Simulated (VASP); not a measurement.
# Al2GaN3 (P31m) in VASP: a series of runs

The runs below take Al2GaN3 through single point, relaxation of cell and atoms, with PBE.

All numbers are computed with VASP 6.6.1; they aren't measurements. Logs are shortened: lines on timing, memory, paths and dates and some standing lists are left out, and cuts for length are marked.

### Step 1. The cell of the first run

The structure is trigonal, space group P31m (No. 157). Conventional cell: a = 5.469 Å, b = 5.469 Å, c = 5.103 Å, α = 90.00°, β = 90.00°, γ = 120.00°. Al (site symmetry m) has 4 N at 1.91 to 1.92 Å within 2.5 Å. Al (site symmetry 3m) has 4 N at 1.89 to 1.91 Å within 2.5 Å. Ga (site symmetry 3) has 4 N at 1.96 to 1.98 Å within 2.6 Å. Within 2.5 Å of N (site symmetry m) lie 2 Al at 1.89 to 1.91 Å and 2 Ga at 1.96 Å. Within 2.5 Å of N (site symmetry 3m) lie 4 Al at 1.91 to 1.92 Å. N (site symmetry 3) has 3 Al at 1.91 Å and 1 Ga at 1.98 Å within 2.5 Å.

### Step 2. Single point, PBE

The input, INCAR:

```
SYSTEM = Al2GaN3
ALGO = Normal
EDIFF = 1E-6
ENCUT = 520
GGA = PE
ISIF = 2
ISMEAR = 0
LASPH = .True.
LCHARG = .False.
LREAL = .False.
LWAVE = .False.
NBANDS = 46
NELM = 100
PREC = Accurate
SIGMA = 0.1
```

The input, KPOINTS:

```
k-points
0
Gamma
  6 6 4
  0 0 0
```

The input, POSCAR:

```
Al2GaN3
1.0
    5.4685279571      0.0000000000      0.0000000000
   -2.7342639785      4.7358841321      0.0000000000
    0.0000000000      0.0000000000      5.1031560700
Al Ga N
4 2 6
Direct
    0.6687973566      0.0000000000      0.9972547002
    0.3312026434      0.3312026434      0.9972547002
    0.0000000000      0.6687973566      0.9972547002
    0.0000000000      0.0000000000      0.4986360208
    0.6666666667      0.3333333333      0.4985224039
    0.3333333333      0.6666666667      0.4985224039
    0.6755291097      0.0000000000      0.3715540653
    0.3244708903      0.3244708903      0.3715540653
    0.0000000000      0.6755291097      0.3715540653
    0.0000000000      0.0000000000      0.8738579029
    0.6666666667      0.3333333333      0.8870174860
    0.3333333333      0.6666666667      0.8870174860
```

Potentials or basis: VASP PAW PBE potentials, release 64 (Al, Ga_d, N).

Run with:

```sh
$ cat potpaw_PBE.64/Al/POTCAR potpaw_PBE.64/Ga_d/POTCAR potpaw_PBE.64/N/POTCAR > POTCAR
$ mpirun -np 1 vasp_std > vasp.out
```

OUTCAR:

```text
SYSTEM = Al2GaN3
   EDIFF = 1E-6
   ENCUT = 520
   GGA = PE
   ISIF = 2
   ISMEAR = 0
   LASPH = .True.
   LREAL = .False.
   NELM = 100
   PREC = Accurate

 ion  position               nearest neighbor table
   1  0.669  0.000  0.997-   7 1.91  11 1.91  12 1.91  10 1.92   4 3.12   5 3.13   6 3.13   4 3.13
                             3 3.14   2 3.14   3 3.17   2 3.17   2 3.17   3 3.17
   2  0.331  0.331  0.997-   8 1.91  12 1.91  11 1.91  10 1.92   4 3.12   6 3.13   5 3.13   4 3.13
                             3 3.14   1 3.14   1 3.17   3 3.17   1 3.17   3 3.17
   3  0.000  0.669  0.997-   9 1.91  12 1.91  11 1.91  10 1.92   4 3.12   6 3.13   5 3.13   4 3.13
                             2 3.14   1 3.14   1 3.17   2 3.17   2 3.17   1 3.17
   4  0.000  0.000  0.499-   9 1.89   8 1.89   7 1.89  10 1.91   3 3.12   2 3.12   1 3.12   3 3.13
                             2 3.13   1 3.13
   5  0.667  0.333  0.499-   7 1.96   9 1.96   8 1.96  11 1.98   1 3.13   3 3.13   2 3.13
   6  0.333  0.667  0.499-   9 1.96   7 1.96   8 1.96  12 1.98   3 3.13   1 3.13   2 3.13
   7  0.676  0.000  0.372-   4 1.89   1 1.91   5 1.96   6 1.96
   8  0.324  0.324  0.372-   4 1.89   2 1.91   6 1.96   5 1.96
   9  0.000  0.676  0.372-   4 1.89   3 1.91   6 1.96   5 1.96
  10  0.000  0.000  0.874-   4 1.91   3 1.92   2 1.92   1 1.92
  11  0.667  0.333  0.887-   1 1.91   3 1.91   2 1.91   5 1.98
  12  0.333  0.667  0.887-   3 1.91   1 1.91   2 1.91   6 1.98

  LATTYP: Found a hexagonal cell.
 ALAT       =     5.4685279571
 C/A-ratio  =     0.9331864279

  Lattice vectors:

 A1 = (   5.4685279571,   0.0000000000,   0.0000000000)
 A2 = (  -2.7342639785,   4.7358841321,   0.0000000000)
 A3 = (   0.0000000000,   0.0000000000,   5.1031560700)

Analysis of symmetry for initial positions (statically):
=====================================================================
 Subroutine PRICEL returns:
 Original cell was already a primitive cell.

 Routine SETGRP: Setting up the symmetry group for a
 hexagonal supercell.

 Subroutine GETGRP returns: Found  6 space group operations
 (whereof  6 operations were pure point group operations)
 out of a pool of 24 trial point group operations.

The static configuration has the point symmetry C_3v.

Analysis of symmetry for dynamics (positions and initial velocities):
=====================================================================
 Subroutine PRICEL returns:
 Original cell was already a primitive cell.

 Routine SETGRP: Setting up the symmetry group for a
 hexagonal supercell.

 Subroutine GETGRP returns: Found  6 space group operations
 (whereof  6 operations were pure point group operations)
[... 137 lines left out ...]
   EFERMI_NEDOS =   21; number of points for ismear=-14 and -15
   IALGO  =     38    algorithm
   IMIX   =      4    mixing-type and parameters
     AMIX     =   0.40;   BMIX     =  1.00
     AMIX_MAG =   1.60;   BMIX_MAG =  1.00
  volume/ion in A,a.u.               =      11.01        74.32
  Fermi-wavevector in a.u.,A,eV,Ry     =   1.311820  2.478981 23.413892  1.720873
  Thomas-Fermi vector in A             =   2.442255
   LORBIT       =      0    0 simple, 1 ext, 2 COOP (PROOUT), +10 PAW based schemes
   GGA     = PE    functional components
   LHFCALC =     F    Hartree Fock is set to
   AEXX    =    0.0000 exact exchange contribution
   IVDW    =     0    specifies the selected vdW correction
   LEPSILON=     F    determine dielectric tensor
   LRPA    =     F    only Hartree local field effects (RPA)
 non-spin polarized calculation
 Gauss-broadening in eV      SIGMA  =   0.10
  energy-cutoff  :      520.00
  volume of cell :      132.16
 maximum number of plane-waves:      3578
 NGX is ok and might be reduce to    42
   NGX = 21   NGY = 21   NGZ = 19

 number of electron      68.0000027 magnetization

 Free energy of the ion-electron system (eV)
  ---------------------------------------------------
  ext. energy  EPLUGINS =         0.00000000
  ---------------------------------------------------
  free energy    TOTEN  =       -83.81970544 eV

  energy without entropy =      -83.81970544  energy(sigma->0) =      -83.81970544

 E-fermi :   5.9836     XC(G=0): -11.0770

 val. band max:        5.5636147681   @ k =   0.0000   0.0000   0.0000
 cond. band min:       8.7714509664   @ k =   0.0000   0.0000   0.0000
 fundamental gap:      3.2078361983
 Fermi energy:         5.9835623963

 k-point     1 :       0.0000    0.0000    0.0000
  band No.  band energies     occupation
      1      -9.6769      2.00000
      2      -8.4362      2.00000
      3      -8.4362      2.00000
      4      -8.3978      2.00000
      5      -7.9967      2.00000
      6      -7.3512      2.00000
[... 1165 lines left out ...]
     45      14.8104      0.00000
     46      15.2437      0.00000

------------------------ aborting loop because EDIFF is reached ----------------------------------------

  FORCE on cell =-STRESS in cart. coord.  units (eV):
  Direction    XX          YY          ZZ          XY          YZ          ZX
  --------------------------------------------------------------------------------------
  -------------------------------------------------------------------------------------
  Total       -0.1388025     -0.1388025     -0.0784324     -0.0000000      0.0000000     -0.0000000
  in kB       -1.6826639     -1.6826639     -0.9508141     -0.0000000      0.0000000     -0.0000000
  external PRESSURE =      -1.4387140 kB  Pullay stress =       0.0000000 kB

 VOLUME and BASIS-vectors are now :
 -----------------------------------------------------------------------------
  energy-cutoff  :      520.00
  volume of cell :      132.16
      direct lattice vectors                 reciprocal lattice vectors
     5.468527957  0.000000000  0.000000000     0.182864568  0.105576907  0.000000000
    -2.734263979  4.735884132  0.000000000     0.000000000  0.211153815  0.000000000
     0.000000000  0.000000000  5.103156070     0.000000000  0.000000000  0.195957166

 POSITION                                       TOTAL-FORCE (eV/Angst)
 -----------------------------------------------------------------------------------
      3.65734      0.00000      5.08915        -0.000223     -0.000000      0.001737
      0.90560      1.56854      5.08915         0.000112      0.000193      0.001737
     -1.82867      3.16735      5.08915         0.000112     -0.000193      0.001737
      0.00000      0.00000      2.54462         0.000000      0.000000      0.002189
      2.73426      1.57863      2.54404         0.000000     -0.000000     -0.000245
     -0.00000      3.15726      2.54404         0.000000      0.000000     -0.000245
      3.69415      0.00000      1.89610         0.019665      0.000000     -0.012947
      0.88719      1.53666      1.89610        -0.009833     -0.017031     -0.012947
     -1.84707      3.19923      1.89610        -0.009833      0.017031     -0.012947
      0.00000      0.00000      4.45943         0.000000     -0.000000     -0.006002
      2.73426      1.57863      4.52659        -0.000000      0.000000      0.018967
     -0.00000      3.15726      4.52659         0.000000     -0.000000      0.018967
 -----------------------------------------------------------------------------------
    total drift:                               -0.000004     -0.000007      0.001434

  FREE ENERGIE OF THE ION-ELECTRON SYSTEM (eV)
  ---------------------------------------------------
  free  energy   TOTEN  =       -83.8197054416 eV

  energy  without entropy=      -83.8197054416  energy(sigma->0) =      -83.81970544
```

OSZICAR:

```text
N       E                     dE             d eps       ncg     rms          rms(c)
DAV:   1     0.661918306675E+03    0.66192E+03   -0.30131E+04  2508   0.195E+03
DAV:   2     0.276303989073E+02   -0.63429E+03   -0.58576E+03  2520   0.569E+02
DAV:   3    -0.892455088404E+02   -0.11688E+03   -0.11459E+03  2438   0.175E+02
DAV:   4    -0.972464664005E+02   -0.80010E+01   -0.79449E+01  3178   0.503E+01
DAV:   5    -0.973982203831E+02   -0.15175E+00   -0.15115E+00  2768   0.720E+00    0.203E+01
DAV:   6    -0.835628760457E+02    0.13835E+02   -0.47045E+01  3698   0.568E+01    0.642E+00
DAV:   7    -0.838672705059E+02   -0.30439E+00   -0.47753E+00  2560   0.116E+01    0.491E+00
DAV:   8    -0.838551491910E+02    0.12121E-01   -0.60551E-01  3140   0.787E+00    0.109E+00
DAV:   9    -0.838187102750E+02    0.36439E-01   -0.16489E-01  3528   0.521E+00    0.522E-01
DAV:  10    -0.838190247719E+02   -0.31450E-03   -0.17958E-02  2568   0.708E-01    0.225E-01
DAV:  11    -0.838196726164E+02   -0.64784E-03   -0.17316E-03  3208   0.258E-01    0.525E-02
DAV:  12    -0.838196889756E+02   -0.16359E-04   -0.21217E-04  2764   0.896E-02    0.249E-02
DAV:  13    -0.838197039193E+02   -0.14944E-04   -0.34963E-05  2564   0.355E-02    0.974E-03
DAV:  14    -0.838197053890E+02   -0.14697E-05   -0.63435E-06  2604   0.166E-02    0.467E-03
DAV:  15    -0.838197054416E+02   -0.52642E-07   -0.17989E-06  1896   0.193E-02
   1 F= -.83819705E+02 E0= -.83819705E+02  d E =-.250169E-10
```

stdout:

```text
POSCAR found type information on POSCAR AlGaN
 POSCAR found :  3 types and      12 ions
 scaLAPACK will be used
 LDA part: xc-table for (Slater+PW92), standard interpolation
 POSCAR, INCAR and KPOINTS ok, starting setup
 FFT: planning ... GRIDC
 FFT: planning ... GRID_SOFT
 FFT: planning ... GRID
 WAVECAR not read
 entering main loop
```

Wall time 1.8 min (1 thread of Intel Xeon 6975P-C (Granite Rapids), shared host); peak memory 0.32 GiB.

Results:

```
Free energy            : -83.8197 eV
Pressure               : -0.1 GPa
Largest force          : 0.024 eV/Å
Band gap on the k mesh : 3.21 eV
```

Forces on the atoms (eV/Å):
```
Al   0.000  0.000  0.002
Al   0.000  0.000  0.002
Al   0.000  0.000  0.002
Al   0.000  0.000  0.002
Ga   0.000  0.000  0.000
Ga   0.000  0.000  0.000
N    0.020  0.000 -0.013
N   -0.010 -0.017 -0.013
N   -0.010  0.017 -0.013
N    0.000  0.000 -0.006
N    0.000  0.000  0.019
N    0.000  0.000  0.019
```

Levels at points of the mesh, in eV from the valence-band top:
| k point | band 31 | band 32 | band 33 | band 34 | band 35 | band 36 | band 37 | band 38 |
| --- | --- | --- | --- | --- | --- | --- | --- | --- |
| (0.00, 0.00, 0.00) | -0.87 | 0.00 | 0.00 | 0.00 | 3.21 | 5.13 | 5.13 | 5.71 |
| (0.50, 0.00, 0.00) | -0.82 | -0.69 | -0.65 | -0.59 | 5.33 | 5.86 | 5.88 | 6.12 |
| (0.00, 0.00, 0.50) | -0.67 | -0.67 | -0.22 | -0.22 | 5.17 | 5.84 | 6.74 | 7.13 |
| (0.50, 0.00, 0.50) | -1.36 | -1.34 | -1.21 | -1.17 | 4.77 | 5.18 | 6.00 | 6.29 |

### Step 3. Single point, PBE

The input, INCAR:

```
SYSTEM = Al2GaN3
PREC     = Accurate       ! precision mode
ENCUT    = 520            ! plane-wave cutoff, eV
EDIFF    = 1E-7           ! SCF threshold, eV
ISMEAR   = 0              ! smearing method
SIGMA    = 0.02           ! smearing width, eV
LREAL    = .False.        ! projectors in reciprocal space
LASPH    = .True.         ! aspherical terms in the spheres
NELM     = 80             ! most SCF steps
ALGO     = Normal         ! electronic algorithm
ISIF     = 2              ! what is computed and relaxed
LWAVE    = .False.        ! write WAVECAR
LCHARG   = .True.         ! write CHGCAR
GGA      = PE             ! functional
LELF     = .True.         ! ELF
LVHAR    = .True.       
NBANDS   = 46             ! bands
```

The input, KPOINTS:

```
regular mesh
0
Gamma
  6 6 6
  0 0 0
```

POSCAR is that of step 2.

Potentials or basis: VASP PAW PBE potentials, release 64 (Al, Ga_d, N).

Run with:

```sh
$ cat potpaw_PBE.64/Al/POTCAR potpaw_PBE.64/Ga_d/POTCAR potpaw_PBE.64/N/POTCAR > POTCAR
$ mpirun -np 1 vasp_std > vasp.out
```

Wall time 2.3 min (1 thread of Intel Xeon 6975P-C (Granite Rapids), shared host); peak memory 0.34 GiB.

It converged, with:

```yaml
Free_energy: -83.8197 eV
Pressure: -0.1 GPa
Largest_force: 0.023 eV/Å
Band_gap_on_the_k_mesh: 3.21 eV
```

Forces on the atoms (eV/Å):
```
Al   0.000  0.000  0.002
Al   0.000  0.000  0.002
Al   0.000  0.000  0.002
Al   0.000  0.000  0.002
Ga   0.000  0.000  0.000
Ga   0.000  0.000  0.000
N    0.019  0.000 -0.013
N   -0.010 -0.017 -0.013
N   -0.010  0.017 -0.013
N    0.000  0.000 -0.006
N    0.000  0.000  0.019
N    0.000  0.000  0.019
```

Stress tensor (GPa, compression positive):
```
-0.16  0.00  0.00
 0.00 -0.16  0.00
 0.00  0.00 -0.08
```

Levels at points of the mesh, in eV from the valence-band top:
| k point | band 30 | band 31 | band 32 | band 33 | band 34 | band 35 | band 36 | band 37 | band 38 | band 39 |
| --- | --- | --- | --- | --- | --- | --- | --- | --- | --- | --- |
| (0.00, 0.00, 0.00) | -0.87 | -0.87 | 0.00 | 0.00 | 0.00 | 3.21 | 5.13 | 5.13 | 5.71 | 8.11 |
| (0.50, 0.00, 0.00) | -0.91 | -0.82 | -0.69 | -0.65 | -0.59 | 5.33 | 5.86 | 5.88 | 6.12 | 7.02 |
| (0.00, 0.00, 0.50) | -0.77 | -0.67 | -0.67 | -0.22 | -0.22 | 5.17 | 5.84 | 6.74 | 7.13 | 7.13 |
| (0.50, 0.00, 0.50) | -1.40 | -1.36 | -1.34 | -1.21 | -1.17 | 4.77 | 5.18 | 6.00 | 6.29 | 6.50 |

(Continued in part 2 of 2.)
